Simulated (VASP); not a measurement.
# B33N32 (a cell with a defect) in VASP: single point with PBEsol

Aim: the single point of B33N32 (a cell with a defect) with PBEsol.

All numbers are computed with VASP 6.6.1; they aren't measurements. Logs are shortened: lines on timing, memory, paths and dates and some standing lists are left out, and cuts for length are marked.

## (1) The cell of the first run

The cell holds a defect, 65 atoms: a = 7.212 Å, b = 7.212 Å, c = 7.212 Å, α = 90.00°, β = 90.00°, γ = 90.00°.

## (2) Single point, PBEsol, collinear spin

File INCAR:

```
SYSTEM = B33N32
  PREC = Accurate
  ENCUT = 520
  EDIFF = 1E-7
  ISMEAR = -1
  SIGMA = 0.05
  LREAL = Auto
  LASPH = .TRUE.
  NELM = 150
  ALGO = Normal
  ISIF = 2
  LWAVE = .FALSE.
  LCHARG = .FALSE.
  ISPIN = 2
  MAGMOM = 0 0 0 0 0 0 0 0.333 0 0 0 0 0 0 0 0 0 0 0 0 0 0 0 0 0 0 0 0 0 0 0 0 0.333 0 0 0 0 0 0 0 0.333 0 0 0 0 0 0 0 0 0 0 0 0 0 0 0 0 0 0 0 0 0 0 0 0
  LORBIT = 11
  GGA = PS
  NELECT = 257.0
  ISYM = 0
  NBANDS = 172
```

File KPOINTS:

```
Automatic mesh
0
Gamma
  1 1 1
  0.25 0.25 0.25
```

File POSCAR:

```
B33N32
1.0
    7.2115910000      0.0000000000      0.0000000000
    0.0000000000      7.2115910000      0.0000000000
    0.0000000000      0.0000000000      7.2115910000
B N
33 32
Direct
    0.0003760000      0.0011090000      0.0000010000
    0.0004420000      0.0011580000      0.4996070000
    0.0003940000      0.5011740000      0.0000180000
    0.0005710000      0.5012740000      0.5000910000
    0.4999850000      0.0011580000      0.0000720000
    0.5005050000      0.0012450000      0.5001290000
    0.5004750000      0.5012750000      0.0001840000
    0.5004790000      0.3943780000      0.5001370000
    0.2490430000      0.2510330000      0.0004690000
    0.2404650000      0.2410000000      0.4972450000
    0.2491050000      0.7512190000      0.9995570000
    0.2409070000      0.7615480000      0.5020490000
    0.7517100000      0.2512020000      0.9995070000
    0.7604320000      0.2410010000      0.5024680000
    0.7516820000      0.7512200000      0.0007560000
    0.7601210000      0.7614240000      0.4975320000
    0.2476760000      0.0003330000      0.2472960000
    0.2479800000      0.0019310000      0.7525630000
    0.2476570000      0.5002870000      0.2472690000
    0.2477040000      0.5023070000      0.7528320000
    0.7529340000      0.0019370000      0.2476070000
    0.7530410000      0.0005800000      0.7526620000
    0.7532070000      0.5023120000      0.2473300000
    0.7532860000      0.5002920000      0.7529000000
    0.0008500000      0.2510370000      0.2486620000
    0.9998850000      0.2511990000      0.7513290000
    0.9999300000      0.7512180000      0.2487220000
    0.0011290000      0.7512200000      0.7513000000
    0.4976300000      0.2410030000      0.2400870000
    0.5028490000      0.2409970000      0.7600560000
    0.5024260000      0.7615470000      0.2405420000
    0.4979100000      0.7614250000      0.7597590000
    0.5002580000      0.6053750000      0.4999610000
    0.1251370000      0.1269640000      0.1247570000
    0.1223540000      0.1242320000      0.6261690000
    0.1254250000      0.6260930000      0.1250450000
    0.1265200000      0.6264500000      0.6245690000
    0.6265510000      0.1242350000      0.1219750000
    0.6274870000      0.1232960000      0.6271080000
    0.6249510000      0.6264540000      0.1261390000
    0.6346920000      0.6463490000      0.6343000000
    0.3763300000      0.3766490000      0.1260060000
    0.3665150000      0.3560110000      0.6346170000
    0.3749550000      0.8788150000      0.1218830000
    0.3740400000      0.8799490000      0.6271310000
    0.8759740000      0.3769370000      0.1250460000
    0.8751550000      0.3766770000      0.6247240000
    0.8762030000      0.8760050000      0.1248770000
    0.8790360000      0.8787350000      0.6263180000
    0.3739070000      0.1231910000      0.3735260000
    0.3750060000      0.1242530000      0.8788290000
    0.3666550000      0.6473970000      0.3662580000
    0.3764260000      0.6264010000      0.8748070000
    0.8792070000      0.1242560000      0.3746250000
    0.8762370000      0.1270160000      0.8758580000
    0.8751870000      0.6264010000      0.3760470000
    0.8759890000      0.6261490000      0.8756090000
    0.1263970000      0.3766530000      0.3759430000
    0.1254240000      0.3769350000      0.8755950000
    0.1222540000      0.8788150000      0.3745700000
    0.1252520000      0.8759990000      0.8758280000
    0.6349700000      0.3560350000      0.3661570000
    0.6251090000      0.3766790000      0.8747680000
    0.6275050000      0.8799590000      0.3736660000
    0.6267030000      0.8787370000      0.8786650000
```

Potentials or basis: VASP PAW PBE potentials, release 64 (B, N).

On the command line:

```bash
$ cat potpaw_PBE.64/B/POTCAR potpaw_PBE.64/N/POTCAR > POTCAR
$ mpirun -np 1 vasp_std > vasp.out
```

OUTCAR:

```text
SYSTEM = B33N32
   PREC = Accurate
   ENCUT = 520
   EDIFF = 1E-7
   ISMEAR = -1
   LREAL = Auto
   LASPH = .TRUE.
   NELM = 150
   ISIF = 2
   ISPIN = 2
   LORBIT = 11
   GGA = PS
   NELECT = 257.0
   ISYM = 0

 ion  position               nearest neighbor table
   1  0.000  0.001  0.000-  48 1.56  61 1.56  55 1.56  34 1.56
   2  0.000  0.001  0.500-  60 1.54  54 1.54  49 1.54  35 1.55
   3  0.000  0.501  0.000-  46 1.56  59 1.56  57 1.56  36 1.56
   4  0.001  0.501  0.500-  56 1.56  58 1.56  47 1.56  37 1.56
   5  0.500  0.001  0.000-  44 1.54  51 1.54  65 1.54  38 1.55
   6  0.501  0.001  0.500-  64 1.56  45 1.56  50 1.56  39 1.57
   7  0.500  0.501  0.000-  53 1.56  42 1.56  63 1.56  40 1.56
   8  0.500  0.394  0.500-  43 1.40  62 1.40  33 1.52
   9  0.249  0.251  0.000-  34 1.55  59 1.56  51 1.56  42 1.58
  10  0.240  0.241  0.497-  35 1.52  58 1.55  50 1.56  43 1.58
  11  0.249  0.751  1.000-  61 1.55  36 1.56  44 1.56  53 1.57
  12  0.241  0.762  0.502-  60 1.51  37 1.55  52 1.57  45 1.57
  13  0.752  0.251  1.000-  55 1.55  38 1.56  46 1.56  63 1.57
  14  0.760  0.241  0.502-  54 1.51  47 1.56  39 1.56  62 1.57
[... 16 lines left out ...]
  31  0.502  0.762  0.241-  44 1.51  40 1.55  52 1.57  64 1.57
  32  0.498  0.761  0.760-  65 1.52  53 1.55  45 1.56  41 1.57
  33  0.500  0.605  0.500-  52 1.40  41 1.40   8 1.52
  34  0.125  0.127  0.125-  17 1.55   9 1.55  25 1.55   1 1.56
  35  0.122  0.124  0.626-  10 1.52   2 1.55  18 1.56  26 1.56
  36  0.125  0.626  0.125-  19 1.54  11 1.56  27 1.56   3 1.56
  37  0.127  0.626  0.625-  12 1.55  20 1.56   4 1.56  28 1.57
  38  0.627  0.124  0.122-  29 1.52   5 1.55  21 1.56  13 1.56
  39  0.627  0.123  0.627-  22 1.56  30 1.56  14 1.56   6 1.57
[... 24 lines left out ...]
  64  0.628  0.880  0.374-  21 1.56   6 1.56  16 1.56  31 1.57
  65  0.627  0.879  0.879-  32 1.52   5 1.54  22 1.56  15 1.56

IMPORTANT INFORMATION: All symmetrisations will be switched off!
NOSYMM: (Re-)initialisation of all symmetry stuff for point group C_1.

----------------------------------------------------------------------------------------

                                     Primitive cell

  volume of cell :     375.0535

  direct lattice vectors                    reciprocal lattice vectors
     7.211591000  0.000000000  0.000000000     0.138665656  0.000000000  0.000000000
     0.000000000  7.211591000  0.000000000     0.000000000  0.138665656  0.000000000
     0.000000000  0.000000000  7.211591000     0.000000000  0.000000000  0.138665656

  length of vectors
     7.211591000  7.211591000  7.211591000     0.138665656  0.138665656  0.138665656

  position of ions in fractional coordinates (direct lattice)
     0.000376000  0.001109000  0.000001000
     0.000442000  0.001158000  0.499607000
     0.000394000  0.501174000  0.000018000
     0.000571000  0.501274000  0.500091000
     0.499985000  0.001158000  0.000072000
     0.500505000  0.001245000  0.500129000
[... 57 lines left out ...]
     0.627505000  0.879959000  0.373666000
     0.626703000  0.878737000  0.878665000

  ion indices of the primitive-cell ions
   primitive index   ion index
                 1           1
                 2           2
                 3           3
                 4           4
                 5           5
                 6           6
[... 57 lines left out ...]
                64          64
                65          65

----------------------------------------------------------------------------------------

 KPOINTS: Automatic mesh

Automatic generation of k-mesh.
 Grid dimensions read from file:
 generate k-points for:    1    1    1

 Generating k-lattice:

  Cartesian coordinates                     Fractional coordinates (reciprocal lattice)
     0.138665656  0.000000000  0.000000000     1.000000000  0.000000000  0.000000000
     0.000000000  0.138665656  0.000000000     0.000000000  1.000000000  0.000000000
     0.000000000  0.000000000  0.138665656     0.000000000  0.000000000  1.000000000

  Length of vectors
[... 30 lines left out ...]
   LSORBIT =      F    spin-orbit coupling
   LASPH  =      T    aspherical Exc in radial PAW
   ENCUT  =  520.0 eV  38.22 Ry    6.18 a.u.  13.41 13.41 13.41*2*pi/ulx,y,z
   NELM   =    150;   NELMIN=  2; NELMDL= -5     # of ELM steps
   EDIFF  = 0.1E-06   stopping-criterion for ELM
   LREAL  =      T    real-space projection
   EDIFFG = 0.1E-05   stopping-criterion for IOM
   NSW    =      0    number of steps for IOM
   IBRION =     -1    ionic relax: 0-MD 1-quasi-New 2-CG
   NFREE  =      0    steps in history (QN), initial steepest desc. (CG)
   ISIF   =      2    stress and relaxation
   ISYM   =      0    0-nonsym 1-usesym 2-fastsym
   POTIM  = 0.5000    time-step for ionic-motion
   TEBEG  =    0.0;   TEEND  =   0.0 temperature during run
   PSTRESS=    0.0 pullay stress
   NELECT =     257.0000    total number of electrons
   NUPDOWN=      -1.0000    fix difference up-down
   EMIN   =  10.00;   EMAX   =-10.00  energy-range for DOS
   EFERMI =   0.00;   METHOD = LEGACY
   ISMEAR =    -1;   SIGMA  =   0.05  broadening in eV -4-tet -1-fermi 0-gaus
   EFERMI_NEDOS =   21; number of points for ismear=-14 and -15
   IALGO  =     38    algorithm
   IMIX   =      4    mixing-type and parameters
     AMIX     =   0.40;   BMIX     =  1.00
     AMIX_MAG =   1.60;   BMIX_MAG =  1.00
  volume/ion in A,a.u.               =       5.77        38.94
  Fermi-wavevector in a.u.,A,eV,Ry     =   1.443294  2.727430 28.342260  2.083097
  Thomas-Fermi vector in A             =   2.561718
   LORBIT       =     11    0 simple, 1 ext, 2 COOP (PROOUT), +10 PAW based schemes
   GGA     = PS    functional components
   LHFCALC =     F    Hartree Fock is set to
   AEXX    =    0.0000 exact exchange contribution
   IVDW    =     0    specifies the selected vdW correction
   LEPSILON=     F    determine dielectric tensor
   LRPA    =     F    only Hartree local field effects (RPA)
 spin polarized calculation
  energy-cutoff  :      520.00
  volume of cell :      375.05
 maximum number of plane-waves:     10107
 NGX is ok and might be reduce to    54

 number of electron     257.0000047 magnetization       0.9995356

 Free energy of the ion-electron system (eV)
  ---------------------------------------------------
  ext. energy  EPLUGINS =         0.00000000
  ---------------------------------------------------
  free energy    TOTEN  =      -602.95826424 eV

  energy without entropy =     -602.95804199  energy(sigma->0) =     -602.95815312

 E-fermi :   8.7685     XC(G=0): -13.0782

 val. band max:        8.3520204360   @ k =   0.2500  -0.2500   0.2500
 cond. band min:       9.1845988018   @ k =   0.2500   0.2500   0.2500
 fundamental gap:      0.8325783658
 Fermi energy:         8.7685456006

 spin component 1

 k-point     1 :       0.2500    0.2500    0.2500
  band No.  band energies     occupation
      1     -12.6322      1.00000
      2     -11.7110      1.00000
      3     -11.5855      1.00000
      4     -11.4896      1.00000
      5     -10.7211      1.00000
      6     -10.5740      1.00000
[... 561 lines left out ...]
    139      15.3665      0.00000
    140      15.4775      0.00000
 Fermi energy:         8.7685456006

 spin component 2

 k-point     1 :       0.2500    0.2500    0.2500
  band No.  band energies     occupation
      1     -12.5743      1.00000
      2     -11.6449      1.00000
      3     -11.5525      1.00000
      4     -11.4627      1.00000
      5     -10.6800      1.00000
      6     -10.5447      1.00000
[... 561 lines left out ...]
    139      15.4282      0.00000
    140      15.5661      0.00000
 [bands above 140 left out]

------------------------ aborting loop because EDIFF is reached ----------------------------------------

  FORCE on cell =-STRESS in cart. coord.  units (eV):
  Direction    XX          YY          ZZ          XY          YZ          ZX
  --------------------------------------------------------------------------------------
  -------------------------------------------------------------------------------------
  Total       -3.5636923     10.4003769     -3.5644572     -0.4159905     -0.4310951     -0.3315927
  in kB      -15.2236055     44.4289855    -15.2268729     -1.7770546     -1.8415793     -1.4165187
  external PRESSURE =       4.6595024 kB  Pullay stress =       0.0000000 kB

 VOLUME and BASIS-vectors are now :
 -----------------------------------------------------------------------------
  energy-cutoff  :      520.00
  volume of cell :      375.05
      direct lattice vectors                 reciprocal lattice vectors
     7.211591000  0.000000000  0.000000000     0.138665656  0.000000000  0.000000000
     0.000000000  7.211591000  0.000000000     0.000000000  0.138665656  0.000000000
     0.000000000  0.000000000  7.211591000     0.000000000  0.000000000  0.138665656

 POSITION                                       TOTAL-FORCE (eV/Angst)
 -----------------------------------------------------------------------------------
      0.00271      0.00800      0.00001         0.045924      0.059953      0.045458
      0.00319      0.00835      3.60296         0.045547      0.051232      0.191932
      0.00284      3.61426      0.00013         0.052714      0.060518      0.051887
      0.00412      3.61498      3.60645         0.036670      0.049132      0.051145
      3.60569      0.00835      0.00052         0.192920      0.050732      0.044444
      3.60944      0.00898      3.60673         0.049326      0.049760      0.048952
[... 57 lines left out ...]
      4.52531      6.34590      2.69473        -0.070536     -0.061292     -0.057309
      4.51953      6.33709      6.33657        -0.125210     -0.053205     -0.035082
 -----------------------------------------------------------------------------------
    total drift:                                0.002733      0.004011     -0.002637

  FREE ENERGIE OF THE ION-ELECTRON SYSTEM (eV)
  ---------------------------------------------------
  free  energy   TOTEN  =      -602.9582642448 eV

  energy  without entropy=     -602.9580419920  energy(sigma->0) =     -602.95815312

 total charge

# of ion       s       p       d       tot
------------------------------------------
    1        0.675   1.364   0.000   2.039
    2        0.688   1.411   0.000   2.099
    3        0.676   1.368   0.000   2.045
    4        0.674   1.359   0.000   2.033
    5        0.688   1.411   0.000   2.099
    6        0.674   1.359   0.000   2.033
[... 57 lines left out ...]
   64        1.208   2.752   0.000   3.960
   65        1.210   2.775   0.000   3.985
--------------------------------------------------
tot         61.354 133.777   0.000 195.131

 magnetization (x)

# of ion       s       p       d       tot
------------------------------------------
    1       -0.000  -0.000   0.000  -0.000
    2        0.001   0.005   0.000   0.006
    3       -0.000  -0.000   0.000  -0.000
    4        0.000   0.000   0.000   0.000
    5        0.001   0.005   0.000   0.006
    6       -0.000  -0.000   0.000  -0.000
[... 57 lines left out ...]
   64        0.000  -0.000   0.000   0.000
   65        0.001   0.006   0.000   0.006
--------------------------------------------------
tot          0.066   0.806   0.000   0.872
```

It took 23 min on 1 thread of Intel Xeon Platinum 8124M at 3.00GHz (Skylake/Cascade Lake), shared host; peak memory 0.71 GiB.

Results:

```yaml
Free_energy: -602.9583 eV
Largest_force: 0.204 eV/Å
Net_moment: 1.00 μB per cell
Site_moments: B -0.00, +0.01, +0.00, +0.24 (each value once); N +0.00, +0.01, -0.00, +0.06, +0.07 (each value once) μB
Valence_electrons_inside_the_program's_atomic_spheres: B 2.04, 2.10, 2.03, 2.31, 2.06, 2.05, 2.01 (each value once); N 3.97, 3.99, 3.96, 3.98, 4.00 (each value once)
```

Forces in eV/Å, atoms in the order of the input:
```
B    0.046  0.060  0.045
B    0.046  0.051  0.192
B    0.053  0.061  0.052
B    0.037  0.049  0.051
B    0.193  0.051  0.044
B    0.049  0.050  0.049
B    0.052  0.049  0.038
B    0.014  0.018  0.008
B    0.049  0.087  0.065
B    0.047  0.034  0.101
B    0.052  0.052  0.035
B    0.029  0.053  0.145
B    0.048  0.043  0.058
B    0.037  0.071  0.085
B    0.051  0.070  0.024
B    0.046  0.041  0.108
B    0.069  0.078  0.069
B    0.028  0.059  0.046
B    0.048  0.063  0.048
B    0.055  0.038  0.046
B    0.047  0.059  0.028
B    0.055  0.024  0.055
B    0.044  0.038  0.057
B    0.017  0.055  0.017
B    0.065  0.086  0.049
B    0.059  0.042  0.048
B    0.036  0.052  0.053
B    0.024  0.070  0.052
B    0.101  0.034  0.048
B    0.085  0.070  0.037
B    0.148  0.053  0.027
B    0.110  0.041  0.045
B    0.137  0.061  0.133
N   -0.052 -0.061 -0.052
N   -0.062 -0.055 -0.083
N   -0.050 -0.047 -0.050
N   -0.049 -0.052 -0.054
N   -0.084 -0.054 -0.062
N   -0.048 -0.057 -0.047
N   -0.055 -0.052 -0.048
N   -0.110 -0.007 -0.107
N   -0.054 -0.043 -0.056
N   -0.081 -0.030  0.012
N   -0.124 -0.058 -0.042
N   -0.057 -0.060 -0.071
N   -0.050 -0.061 -0.046
N   -0.044 -0.062 -0.066
N   -0.047 -0.055 -0.047
N   -0.034 -0.053 -0.124
N   -0.058 -0.063 -0.057
N   -0.109 -0.062 -0.060
N   -0.092 -0.123 -0.088
N   -0.064 -0.055 -0.063
N   -0.060 -0.060 -0.109
N   -0.051 -0.049 -0.051
N   -0.064 -0.055 -0.064
N   -0.038 -0.065 -0.038
N   -0.057 -0.044 -0.052
N   -0.047 -0.061 -0.049
N   -0.040 -0.058 -0.122
N   -0.047 -0.054 -0.047
N    0.013 -0.032 -0.080
N   -0.067 -0.062 -0.043
N   -0.071 -0.061 -0.057
N   -0.125 -0.053 -0.035
```

Caveat: the cell carries a net charge on a neutralising background, which shifts energy and pressure; the cell is charged against a uniform background, so pressure and absolute levels hang on convention; the PAW data sets were made with another functional, which shifts forces and pressure a little.
